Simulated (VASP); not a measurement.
# Si5C3 (P-4m2) in VASP: notebook

The runs below take Si5C3 through single point, with PBE.

Everything below comes from runs of VASP 6.6.1. Logs are shortened: lines on timing, memory, paths and dates and some standing lists are left out, and cuts for length are marked.

### Step 1. The cell of the first run

Symmetry: P-4m2, No. 115, tetragonal system. Conventional cell: a = 3.163 Å, b = 3.163 Å, c = 9.821 Å, α = 90.00°, β = 90.00°, γ = 90.00°. Si (site symmetry 2mm) has 4 C at 1.91 to 1.92 Å within 2.5 Å. Within 2.5 Å of Si (site symmetry 2mm) lie 2 C at 1.89 Å and 2 Si at 2.33 Å. Si (site symmetry -4m2) has 8 Si at 2.33 to 3.16 Å within 3.2 Å. Within 2.5 Å of C (site symmetry 2mm) lie 4 Si at 1.89 to 1.92 Å. C (site symmetry -4m2) has 4 Si at 1.91 Å within 2.5 Å.

### Step 2. Single point, PBE

INCAR reads:

```
SYSTEM = Si5C3
PREC     = Accurate       ! precision mode
ENCUT    = 600            ! plane-wave cutoff, eV
EDIFF    = 1E-6           ! SCF threshold, eV
ISMEAR   = 0              ! smearing method
SIGMA    = 0.1            ! smearing width, eV
LREAL    = .False.        ! projectors in reciprocal space
LASPH    = .True.         ! aspherical terms in the spheres
NELM     = 120            ! most SCF steps
ALGO     = Normal         ! electronic algorithm
ISIF     = 2              ! what is computed and relaxed
LWAVE    = .False.        ! write WAVECAR
LCHARG   = .False.        ! write CHGCAR
GGA      = PE             ! functional
NBANDS   = 26             ! bands
GGA_COMPAT= .False.
```

KPOINTS reads:

```
Automatic mesh
0
Gamma
  6 6 2
  0 0 0
```

POSCAR reads:

```
Si5C3
1.0
    3.1625259097      0.0000000000      0.0000000000
    0.0000000000      3.1625259097      0.0000000000
    0.0000000000      0.0000000000      9.8214022212
Si C
5 3
Direct
    0.5000000000      0.0000000000      0.3906256633
    0.0000000000      0.5000000000      0.1737346060
    0.5000000000      0.0000000000      0.8262653940
    0.0000000000      0.5000000000      0.6093743367
    0.0000000000      0.0000000000      0.0000000000
    0.5000000000      0.5000000000      0.2800153596
    0.5000000000      0.5000000000      0.7199846404
    0.0000000000      0.0000000000      0.5000000000
```

Potentials or basis: VASP PAW PBE potentials, release 64 (Si, C).

On the command line:

```bash
> cat potpaw_PBE.64/Si/POTCAR potpaw_PBE.64/C/POTCAR > POTCAR
> mpirun -np 1 vasp_std > vasp.out
```

OUTCAR:

```text
SYSTEM = Si5C3
   PREC = Accurate
   ENCUT = 600
   EDIFF = 1E-6
   ISMEAR = 0
   LREAL = .False.
   LASPH = .True.
   NELM = 120
   ISIF = 2
   GGA = PE

 ion  position               nearest neighbor table
   1  0.500  0.000  0.391-   8 1.91   8 1.91   6 1.92   6 1.92   2 3.09   2 3.09   2 3.09   2 3.09
                             4 3.10   4 3.10   4 3.10   4 3.10
   2  0.000  0.500  0.174-   6 1.89   6 1.89   5 2.33   5 2.33   1 3.09   1 3.09   1 3.09   1 3.09

   3  0.500  0.000  0.826-   7 1.89   7 1.89   5 2.33   5 2.33   4 3.09   4 3.09   4 3.09   4 3.09

   4  0.000  0.500  0.609-   8 1.91   8 1.91   7 1.92   7 1.92   3 3.09   3 3.09   3 3.09   3 3.09
                             1 3.10   1 3.10   1 3.10   1 3.10
   5  0.000  0.000  0.000-   2 2.33   3 2.33   2 2.33   3 2.33
   6  0.500  0.500  0.280-   2 1.89   2 1.89   1 1.92   1 1.92
   7  0.500  0.500  0.720-   3 1.89   3 1.89   4 1.92   4 1.92
   8  0.000  0.000  0.500-   1 1.91   4 1.91   4 1.91   1 1.91

  LATTYP: Found a simple tetragonal cell.
 ALAT       =     3.1625259097
 C/A-ratio  =     3.1055562869

  Lattice vectors:

 A1 = (   3.1625259097,   0.0000000000,   0.0000000000)
 A2 = (   0.0000000000,   3.1625259097,   0.0000000000)
 A3 = (   0.0000000000,   0.0000000000,   9.8214022212)

Analysis of symmetry for initial positions (statically):
=====================================================================
 Subroutine PRICEL returns:
 Original cell was already a primitive cell.

 Routine SETGRP: Setting up the symmetry group for a
 simple tetragonal supercell.

 Subroutine GETGRP returns: Found  8 space group operations
 (whereof  8 operations were pure point group operations)
 out of a pool of 16 trial point group operations.

The static configuration has the point symmetry D_2d.

Analysis of symmetry for dynamics (positions and initial velocities):
=====================================================================
 Subroutine PRICEL returns:
 Original cell was already a primitive cell.

 Routine SETGRP: Setting up the symmetry group for a
 simple tetragonal supercell.

 Subroutine GETGRP returns: Found  8 space group operations
 (whereof  8 operations were pure point group operations)
 out of a pool of 16 trial point group operations.

The dynamic configuration has the point symmetry D_2d.

 Subroutine INISYM returns: Found  8 space group operations
 (whereof  8 operations are pure point group operations),
 and found     1 'primitive' translations

----------------------------------------------------------------------------------------

                                     Primitive cell

  volume of cell :      98.2294

  direct lattice vectors                    reciprocal lattice vectors
     3.162525910  0.000000000  0.000000000     0.316202943  0.000000000  0.000000000
     0.000000000  3.162525910  0.000000000     0.000000000  0.316202943  0.000000000
     0.000000000  0.000000000  9.821402221     0.000000000  0.000000000  0.101818455

  length of vectors
     3.162525910  3.162525910  9.821402221     0.316202943  0.316202943  0.101818455

  position of ions in fractional coordinates (direct lattice)
     0.500000000  0.000000000  0.390625663
     0.000000000  0.500000000  0.173734606
     0.500000000  0.000000000  0.826265394
     0.000000000  0.500000000  0.609374337
     0.000000000  0.000000000  0.000000000
     0.500000000  0.500000000  0.280015360
     0.500000000  0.500000000  0.719984640
     0.000000000  0.000000000  0.500000000

  ion indices of the primitive-cell ions
   primitive index   ion index
                 1           1
                 2           2
                 3           3
                 4           4
                 5           5
                 6           6
                 7           7
                 8           8

----------------------------------------------------------------------------------------

 KPOINTS: Automatic mesh

Automatic generation of k-mesh.
 Grid dimensions read from file:
 generate k-points for:    6    6    2

[... 58 lines left out ...]
      4      -2.0244      2.00000
      5      -0.7538      2.00000
      6      -0.4098      2.00000
[... 18 lines left out ...]
     25      15.0122      0.00000
     26      15.3193      0.00000

 k-point     5 :       0.1667    0.1667    0.0000
  band No.  band energies     occupation
      1      -6.7945      2.00000
      2      -5.7517      2.00000
      3      -4.3645      2.00000
      4      -1.8100      2.00000
      5      -0.1407      2.00000
      6       2.1763      2.00000
[... 18 lines left out ...]
     25      15.0500      0.00000
     26      15.2194      0.00000

 k-point     6 :       0.3333    0.1667    0.0000
  band No.  band energies     occupation
      1      -5.8375      2.00000
      2      -4.9449      2.00000
      3      -3.8104      2.00000
      4      -1.6954      2.00000
      5       0.4076      2.00000
      6       0.4479      2.00000
[... 311 lines left out ...]
 k-point    17 :       0.5000    0.1667    0.5000
  band No.  band energies     occupation
      1      -4.5636      2.00000
      2      -4.3420      2.00000
      3      -4.3312      2.00000
      4      -1.8012      2.00000
      5       0.0500      2.00000
      6       0.1442      2.00000
[... 18 lines left out ...]
     25      14.9232      0.00000
     26      15.3270      0.00000

 k-point    18 :       0.3333    0.3333    0.5000
  band No.  band energies     occupation
      1      -4.8907      2.00000
      2      -4.2488      2.00000
      3      -3.2091      2.00000
      4      -0.7927      2.00000
      5       0.3277      2.00000
      6       0.3337      2.00000
[... 18 lines left out ...]
     25      14.8455      0.00000
     26      15.5899      0.00000

 k-point    19 :       0.5000    0.3333    0.5000
  band No.  band energies     occupation
      1      -3.7784      2.00000
      2      -3.6060      2.00000
      3      -3.5307      2.00000
      4      -0.7635      2.00000
      5       0.3105      2.00000
      6       0.3117      2.00000
[... 18 lines left out ...]
     25      15.0754      0.00000
     26      15.9885      0.00000

 k-point    20 :       0.5000    0.5000    0.5000
  band No.  band energies     occupation
      1      -3.1488      2.00000
      2      -3.0483      2.00000
      3      -2.8742      2.00000
      4      -0.2230      2.00000
      5      -0.2230      2.00000
      6       0.3862      2.00000
[... 18 lines left out ...]
     25      15.3572      0.00000
     26      16.8633      0.00000

------------------------ aborting loop because EDIFF is reached ----------------------------------------

  FORCE on cell =-STRESS in cart. coord.  units (eV):
  Direction    XX          YY          ZZ          XY          YZ          ZX
  --------------------------------------------------------------------------------------
  -------------------------------------------------------------------------------------
  Total       -0.1552503     -0.1552503     -0.0708457      0.0000000      0.0000000      0.0000000
  in kB       -2.5322193     -2.5322193     -1.1555329      0.0000000      0.0000000      0.0000000
  external PRESSURE =      -2.0733238 kB  Pullay stress =       0.0000000 kB

 VOLUME and BASIS-vectors are now :
 -----------------------------------------------------------------------------
  energy-cutoff  :      600.00
  volume of cell :       98.23
      direct lattice vectors                 reciprocal lattice vectors
     3.162525910  0.000000000  0.000000000     0.316202943  0.000000000  0.000000000
     0.000000000  3.162525910  0.000000000     0.000000000  0.316202943  0.000000000
     0.000000000  0.000000000  9.821402221     0.000000000  0.000000000  0.101818455

 POSITION                                       TOTAL-FORCE (eV/Angst)
 -----------------------------------------------------------------------------------
      1.58126      0.00000      3.83649         0.000000     -0.000000     -0.016033
      0.00000      1.58126      1.70632         0.000000     -0.000000      0.040269
      1.58126      0.00000      8.11508         0.000000      0.000000     -0.040269
      0.00000      1.58126      5.98491        -0.000000     -0.000000      0.016033
      0.00000      0.00000      0.00000         0.000000     -0.000000      0.000000
      1.58126      1.58126      2.75014         0.000000      0.000000     -0.027836
      1.58126      1.58126      7.07126         0.000000     -0.000000      0.027836
      0.00000      0.00000      4.91070         0.000000     -0.000000      0.000000
 -----------------------------------------------------------------------------------
    total drift:                                0.000000      0.000000      0.000000

  FREE ENERGIE OF THE ION-ELECTRON SYSTEM (eV)
  ---------------------------------------------------
  free  energy   TOTEN  =       -54.0906242062 eV

  energy  without entropy=      -54.0853667193  energy(sigma->0) =      -54.08799546
```

Run time: 68 s. Hardware: 1 thread of Intel Xeon (Emerald Rapids), shared host; peak memory 0.25 GiB.

Results:

```yaml
Free_energy: -54.0906 eV
Pressure: -0.2 GPa
Largest_force: 0.040 eV/Å
Band_gap_on_the_k_mesh: zero (bands 16 and 17 overlap by 2.11 eV)
```

Forces on the atoms (eV/Å):
```
Si   0.000  0.000 -0.016
Si   0.000  0.000  0.040
Si   0.000  0.000 -0.040
Si   0.000  0.000  0.016
Si   0.000  0.000  0.000
C    0.000  0.000 -0.028
C    0.000  0.000  0.028
C    0.000  0.000  0.000
```

Stress tensor (GPa, compression positive):
```
-0.25  0.00  0.00
 0.00 -0.25  0.00
 0.00  0.00 -0.12
```

### Step 3. Single point, PBE

INCAR reads:

```
SYSTEM = Si5C3
PREC = Accurate
ENCUT = 600
EDIFF = 1E-6
ISMEAR = 0
SIGMA = 0.1
LREAL = .FALSE.
LASPH = .TRUE.
NELM = 120
ALGO = Normal
ISIF = 2
LWAVE = .FALSE.
LCHARG = .TRUE.
GGA = PE
LELF = .TRUE.
LVHAR = .TRUE.
NBANDS = 26
GGA_COMPAT = .FALSE.
```

KPOINTS reads:

```
regular mesh
0
G
  6 6 2
  0 0 0
```

POSCAR reads:

```
Si5C3
1.0
    3.1604724670      0.0000000000      0.0000000000
    0.0000000000      3.1604724670      0.0000000000
    0.0000000000      0.0000000000      9.8225459260
Si C
5 3
Direct
    0.5000000000      0.0000000000      0.3905331338
    0.0000000000      0.5000000000      0.1739705323
    0.5000000000      0.0000000000      0.8260294677
    0.0000000000      0.5000000000      0.6094668662
    0.0000000000      0.0000000000      0.0000000000
    0.5000000000      0.5000000000      0.2797801306
    0.5000000000      0.5000000000      0.7202198694
    0.0000000000      0.0000000000      0.5000000000
```

Potentials or basis: VASP PAW PBE potentials, release 64 (Si, C).

On the command line:

```bash
> cat potpaw_PBE.64/Si/POTCAR potpaw_PBE.64/C/POTCAR > POTCAR
> mpirun -np 1 vasp_std > vasp.out
```

Wall time 69 s (1 thread of Intel Xeon 8481C, shared host); peak memory 0.25 GiB.

It converged, with:

| Property | Result |
| --- | --- |
| Free energy | -54.0907 eV |
| Pressure | 0.0 GPa |
| Largest force | 0.038 eV/Å |
| Band gap on the k mesh | zero (bands 16 and 17 overlap by 2.14 eV) |

Forces in eV/Å, atoms in the order of the input:
```
Si   0.000  0.000 -0.006
Si   0.000  0.000 -0.038
Si   0.000  0.000  0.038
Si   0.000  0.000  0.006
Si   0.000  0.000  0.000
C    0.000  0.000  0.035
C    0.000  0.000 -0.035
C    0.000  0.000  0.000
```

Levels at points of the mesh, in eV from the Fermi level:
```csv
k point,band 13,band 14,band 15,band 16,band 17,band 18,band 19,band 20
"(0.00, 0.00, 0.00)",-3.21,-2.40,-0.69,0.28,0.28,0.84,0.94,1.74
"(0.50, 0.00, 0.00)",-3.49,-3.49,-3.38,0.10,0.90,1.14,3.06,3.48
"(0.50, 0.50, 0.00)",-5.54,-5.06,-5.06,-4.67,-1.42,-0.67,0.23,0.23
"(0.00, 0.00, 0.50)",-3.15,-3.15,-0.49,0.16,0.16,0.16,1.96,2.22
"(0.50, 0.00, 0.50)",-3.85,-3.64,-3.49,0.58,0.89,1.57,3.00,3.16
"(0.50, 0.50, 0.50)",-5.75,-5.37,-5.37,-5.33,-0.13,0.36,0.57,0.60
```

### Step 4. Single point, PBE

This run uses another cell than the first one, of 12.25 Å³/atom.

INCAR reads:

```
PREC     = Accurate       # precision mode
ENCUT    = 600            # plane-wave cutoff, eV
EDIFF    = 1E-6           # SCF threshold, eV
ISMEAR   = 0              # smearing method
SIGMA    = 0.1            # smearing width, eV
LREAL    = F              # projectors in reciprocal space
LASPH    = T              # aspherical terms in the spheres
NELM     = 120            # most SCF steps
ALGO     = Normal         # electronic algorithm
ISIF     = 2              # what is computed and relaxed
LWAVE    = F              # write WAVECAR
LCHARG   = T              # write CHGCAR
GGA      = PE             # functional
LELF     = T              # ELF
LVHAR    = T            
NBANDS   = 26             # bands
GGA_COMPAT= F
```

KPOINTS reads:

```
regular mesh
0
Gamma
  6 6 2
```

POSCAR reads:

```
Si5C3
1.0
    3.1480453844      0.0000000000      0.0000000000
    0.0000000000      3.1480453844      0.0000000000
    0.0000000000      0.0000000000      9.8891253612
Si C
5 3
Direct
    0.5000000000      0.0000000000      0.3908863390
    0.0000000000      0.5000000000      0.1760213622
    0.5000000000      0.0000000000      0.8239786378
    0.0000000000      0.5000000000      0.6091136610
    0.0000000000      0.0000000000      0.0000000000
    0.5000000000      0.5000000000      0.2806263976
    0.5000000000      0.5000000000      0.7193736024
    0.0000000000      0.0000000000      0.5000000000
```

On the command line:

```bash
> cat potpaw_PBE.64/Si/POTCAR potpaw_PBE.64/C/POTCAR > POTCAR
> mpirun -np 1 vasp_std > vasp.out
```

It took 38 s on 1 thread of Intel Xeon 8481C, shared host; peak memory 0.25 GiB.

The run converged. Its results:

```yaml
Free_energy: -54.0768 eV
Pressure: 0.1 GPa
Largest_force: 0.421 eV/Å
Band_gap_on_the_k_mesh: zero (bands 16 and 17 overlap by 2.32 eV)
```

Forces in eV/Å, atoms in the order of the input:
```
Si   0.000  0.000  0.020
Si   0.000  0.000 -0.421
Si   0.000  0.000  0.421
Si   0.000  0.000 -0.020
Si   0.000  0.000  0.000
C    0.000  0.000  0.099
C    0.000  0.000 -0.099
C    0.000  0.000  0.000
```

Stress tensor (GPa, compression positive):
```
 0.97  0.00  0.00
 0.00  0.97  0.00
 0.00  0.00 -1.63
```

Levels at points of the mesh, in eV from the Fermi level:
```tsv
k point	band 12	band 13	band 14	band 15	band 16	band 17	band 18	band 19	band 20	band 21
(0.00, 0.00, 0.00)	-3.19	-3.19	-2.44	-0.65	0.49	0.49	0.86	0.93	1.86	2.99
(0.50, 0.00, 0.00)	-3.61	-3.53	-3.45	-3.41	0.05	1.06	1.14	3.13	3.54	3.69
(0.50, 0.50, 0.00)	-6.45	-5.57	-5.01	-5.01	-4.61	-1.48	-0.61	0.23	0.23	2.24
(0.00, 0.00, 0.50)	-3.57	-3.14	-3.14	-0.47	0.20	0.38	0.38	2.02	2.31	2.57
(0.50, 0.00, 0.50)	-4.56	-3.85	-3.61	-3.45	0.53	1.13	1.50	3.08	3.24	3.34
(0.50, 0.50, 0.50)	-6.01	-5.76	-5.28	-5.28	-5.25	-0.21	0.43	0.52	0.57	0.76
```

### Step 5. Single point, PBE

This run uses another cell than the first one, of 12.35 Å³/atom.

INCAR reads:

```
ALGO     = Normal         # electronic algorithm
EDIFF    = 1E-6           # SCF threshold, eV
ENCUT    = 600            # plane-wave cutoff, eV
GGA      = PE             # functional
GGA_COMPAT= False        
ISIF     = 2              # what is computed and relaxed
ISMEAR   = 0              # smearing method
LASPH    = True           # aspherical terms in the spheres
LCHARG   = True           # write CHGCAR
LELF     = True           # ELF
LREAL    = False          # projectors in reciprocal space
LVHAR    = True         
LWAVE    = False          # write WAVECAR
NBANDS   = 26             # bands
NELM     = 120            # most SCF steps
PREC     = Accurate       # precision mode
SIGMA    = 0.2            # smearing width, eV
```

KPOINTS reads:

```
k-points
0
Gamma
  6 6 2
```

POSCAR reads:

```
Si5C3
1.0
    3.2120915198      0.0000000000      0.0000000000
    0.0000000000      3.2120915198      0.0000000000
    0.0000000000      0.0000000000      9.5788472343
Si C
5 3
Direct
    0.5000000000      0.0000000000      0.3890177589
    0.0000000000      0.5000000000      0.1692325986
    0.5000000000      0.0000000000      0.8307674014
    1.0000000000      0.5000000000      0.6109822411
    0.0000000000      0.0000000000      0.0000000000
    0.5000000000      0.5000000000      0.2778021124
    0.5000000000      0.5000000000      0.7221978876
    1.0000000000      0.0000000000      0.5000000000
```

On the command line:

```bash
> cat potpaw_PBE.64/Si/POTCAR potpaw_PBE.64/C/POTCAR > POTCAR
> mpirun -np 1 vasp_std > vasp.out
```

It took 38 s on 1 thread of Intel Xeon 8481C, shared host; peak memory 0.25 GiB.

Results (log left out):

```yaml
Free_energy: -54.0624 eV
Pressure: -0.1 GPa
Largest_force: 0.161 eV/Å
Band_gap_on_the_k_mesh: zero (bands 16 and 17 overlap by 1.55 eV)
```

Forces on the atoms (eV/Å):
```
Si   0.000  0.000  0.080
Si   0.000  0.000  0.161
Si   0.000  0.000 -0.161
Si   0.000  0.000 -0.080
Si   0.000  0.000  0.000
C    0.000  0.000  0.007
C    0.000  0.000 -0.007
C    0.000  0.000  0.000
```

Stress tensor (GPa, compression positive):
```
-0.83  0.00  0.00
 0.00 -0.83  0.00
 0.00  0.00  1.47
```

Levels at points of the mesh, in eV from the Fermi level:
| k point | band 14 | band 15 | band 16 | band 17 | band 18 | band 19 |
| --- | --- | --- | --- | --- | --- | --- |
| (0.00, 0.00, 0.00) | -2.18 | -0.82 | -0.10 | -0.10 | 0.76 | 1.00 |
| (0.50, 0.00, 0.00) | -3.23 | -3.15 | 0.36 | 0.48 | 1.42 | 2.72 |
| (0.50, 0.50, 0.00) | -4.99 | -4.99 | -4.61 | -1.19 | -0.61 | 0.43 |
| (0.00, 0.00, 0.50) | -3.19 | -0.58 | -0.23 | -0.23 | 0.06 | 1.64 |
| (0.50, 0.00, 0.50) | -3.78 | -3.63 | 0.35 | 0.96 | 1.85 | 2.67 |
| (0.50, 0.50, 0.50) | -5.37 | -5.37 | -5.36 | 0.22 | 0.47 | 0.83 |

### Step 6. Overview

```tsv
cell	smearing	gap on the mesh (eV)	pressure (GPa)	largest force (eV/Å)
a = 3.163, b = 3.163, c = 9.821 Å, 8 atoms, atomic positions A	gaussian 0.1 eV	none	-0.2	0.04
a = 3.160, b = 3.160, c = 9.823 Å, 8 atoms, atomic positions B	gaussian 0.1 eV	none	0.0	0.04
a = 3.148, b = 3.148, c = 9.889 Å, 8 atoms, atomic positions C	gaussian 0.1 eV	none	0.1	0.42
a = 3.212, b = 3.212, c = 9.579 Å, 8 atoms, atomic positions D	gaussian 0.2 eV	none	-0.1	0.16
```

Alike in all rows: task single point; level PBE; potentials or basis VASP PAW PBE potentials, release 64 (Si, C); no spin polarisation; k mesh 6 × 6 × 2; cutoff (eV) 600.

Absolute energies hang on the potentials; compare differences alone.
